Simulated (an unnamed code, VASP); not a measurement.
# BeCd2Te3: VASP beside the unnamed code

```
Be Cd Te
1.0
     2.44934   -0.02008   -7.29214
     7.67646    0.16391   -0.03090
     3.69461   -6.76045   -0.08224
Be Cd Te
2 4 6
Direct
  0.99598 0.08590 0.85753
  0.49491 0.92714 0.14482
  0.99941 0.42062 0.16810
  0.00161 0.75834 0.47719
  0.49569 0.58109 0.82927
  0.49441 0.23902 0.51750
  0.85745 0.82960 0.12299
  0.89102 0.11909 0.54667
  0.90290 0.42179 0.82598
  0.39762 0.23148 0.19248
  0.33321 0.97347 0.86522
  0.38579 0.66245 0.45225
```

Change from the starting cell: cell x1, atoms moved at random (sigma 0.05 Å) and cell strained at random (1.5 %), then relaxed without symmetry.

Alike in both runs: task relaxation of cell and atoms; functional PBE; k mesh 2 × 2 × 2; occupations gaussian, width 0.1 eV; no spin polarisation.

|  | VASP | unnamed code |
| --- | --- | --- |
| version | VASP 6.6.1 | unnamed code |
| potentials or method | VASP PAW PBE potentials, release 64 (Be, Cd, Te) | scalar-relativistic, plane waves, PAW |
| plane-wave cutoff (eV) | 600 | 420 |
| valence electrons in the cell | 88 | 180 |

|  | VASP | unnamed code | unnamed code less VASP |
| --- | --- | --- | --- |
| gap on the k mesh at the Fermi level, each at its own relaxed structure (eV) | 1.24 | 1.25 | +0.009 |
| relaxed volume (Å³/atom) | 31.07 | 31.00 | -0.068 |
| relaxed length of the cell vector where the two differ most in proportion (Å) | 7.748 | 7.740 | -0.0082 |

VASP's potentials hold 88 valence electrons a cell and the unnamed code's 180, so a difference there can come from the potentials and not from the codes.

The k mesh is coarse, so the values compare programs but aren't converged. Spin-orbit coupling is off throughout.

Run times:

- unnamed code: 51 s of wall time on 1 thread of an Intel Xeon 6975P-C (Granite Rapids), started by `dft run input.yaml --threads 1 --pin off --max-ram 2560MiB --backend cpu --events-out ev --progress --plain --runs-dir out`.

Each time is that of a single run on a shared host, so it is rough. The unnamed code's time covers its whole relaxation, of 5 steps. The unnamed code was a development build. These times show the scale of the cost.
